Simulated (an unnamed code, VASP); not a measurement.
# W16N: VASP beside the unnamed code

```
W N
1.0
     6.32000    0.00000    0.00000
     0.00000    6.32000    0.00000
     0.00000    0.00000    6.32000
W N
16 1
Direct
  0.00706 0.99965 0.95432
  0.50709 0.99966 0.99862
  0.00714 0.49966 0.99864
  0.00709 0.99965 0.54532
  0.25715 0.24969 0.24979
  0.50706 0.49964 0.00501
  0.50715 0.99966 0.50102
  0.75705 0.24970 0.24976
  0.00706 0.49966 0.50099
  0.25715 0.74960 0.24979
  0.26593 0.25852 0.74974
  0.50712 0.49964 0.49451
  0.75701 0.74957 0.24976
  0.74822 0.25854 0.74979
  0.26595 0.74078 0.74974
  0.74819 0.74075 0.74979
  0.00707 0.99961 0.24981
```

Alike in both runs: functional PBE; k mesh 3 × 3 × 3; occupations gaussian, width 0.1 eV; no spin polarisation.

The unnamed code relaxed the structure, and its values are those at the end. VASP's run is a single point on that final structure, the one shown.

|  | VASP | unnamed code |
| --- | --- | --- |
| version | VASP 6.6.1 | unnamed code |
| potentials or method | VASP PAW PBE potentials, release 64 (W_sv, N) | scalar-relativistic, plane waves, PAW |
| plane-wave cutoff (eV) | 520 | 420 |
| valence electrons in the cell | 229 | 229 |

The unnamed code gave:

```
rms of the force components (eV/Å) : 0.003
```

Problem. Which values does VASP return?

Solution. rms of the force components (eV/Å): 0.021.

With one functional, cell and mesh, what is left measures potentials, basis and numerics.

Neither program's run includes spin-orbit coupling.

Time and hardware:

|  | VASP | unnamed code |
| --- | --- | --- |
| wall time | not given | 135 s |
| run on | 2 cores (one MPI rank each) | 4 threads |
| processor | Intel Xeon Platinum 8488C (Sapphire Rapids) | Arm Neoverse V1 |
| launch command | `mpirun -np 2 vasp_std > vasp.out` | `dft run input.yaml --threads 4 --pin off --max-ram 10240MiB --backend cpu --events-out ev --progress --plain --runs-dir out` |

Each run was timed once on a host shared with other jobs, which can slow it. The unnamed code's time covers its whole relaxation, of 11 steps. The unnamed code was a development build.
